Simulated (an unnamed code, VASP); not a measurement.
# K: VASP beside the unnamed code

File INCAR:

```
ALGO = Normal ; EDIFF = 1E-6
ENCUT = 520 ; ISIF = 2
ISMEAR = -1 ; LASPH = True
LCHARG = False ; LREAL = False
LWAVE = False ; NBANDS = 10
NELM = 80 ; PREC = Accurate
SIGMA = 0.1
```

The input KPOINTS:

```
k-points
0
Gamma
  7 7 7
```

File POSCAR:

```
K
1.0
   -2.5241928768      2.5241928768      2.5241928768
    2.5241928768     -2.5241928768      2.5241928768
    2.5241928768      2.5241928768     -2.5241928768
K
1
Direct
    0.0000000000      0.0000000000      0.0000000000
```

Input for the unnamed code:

```yaml
crystal:
  lattice:
    - [-2.5241928768, 2.5241928768, 2.5241928768]
    - [2.5241928768, -2.5241928768, 2.5241928768]
    - [2.5241928768, 2.5241928768, -2.5241928768]
  atoms:
    - { symbol: K, position: [0.0, 0.0, 0.0] }
hamiltonian:
  xc: lda
  pseudopotentials:
    kind: paw
    paw:
      K: "pseudopotentials/K.paw"
basis:
  ecutwfc: 420
  fft_grid_basis: typed
kpoints:
  mp_grid: { grid: [7, 7, 7], shift: [0, 0, 0] }
magnetization:
  spin_polarized: false
scf:
  occupations: { method: fermi_dirac, width: 0.1 }
  lower_state_search: "off"
output:
  stress: true
```

Alike in both runs: task single point; functional LDA; k mesh 7 × 7 × 7; occupations fermi-dirac, width 0.1 eV; no spin polarisation.

|  | VASP | unnamed code |
| --- | --- | --- |
| version | VASP 6.6.1 | unnamed code |
| potentials or method | VASP PAW LDA potentials, release 64 (K_sv), cutoff 520 eV | plane waves (420 eV) with PAW, scalar-relativistic |
| valence electrons in the cell | 9 | 9 |

```tsv
	VASP	unnamed code	unnamed code less VASP
pressure (GPa)	0.0	0.0	+0.02
```

LDA's correlation is that of Perdew and Zunger in VASP and of Perdew and Wang (1992) in the unnamed code.

Cost of the runs:

- unnamed code: 0.35 s of wall time on 2 threads of an Arm Neoverse V2, started by `dft run input.yaml --threads 2 --pin off --max-ram 5120MiB --backend cpu --events-out ev --progress --plain --runs-dir out`.

Each run was timed once on a host shared with other jobs, which can slow it. A run may also have computed things that aren't shown. The unnamed code was a development build.
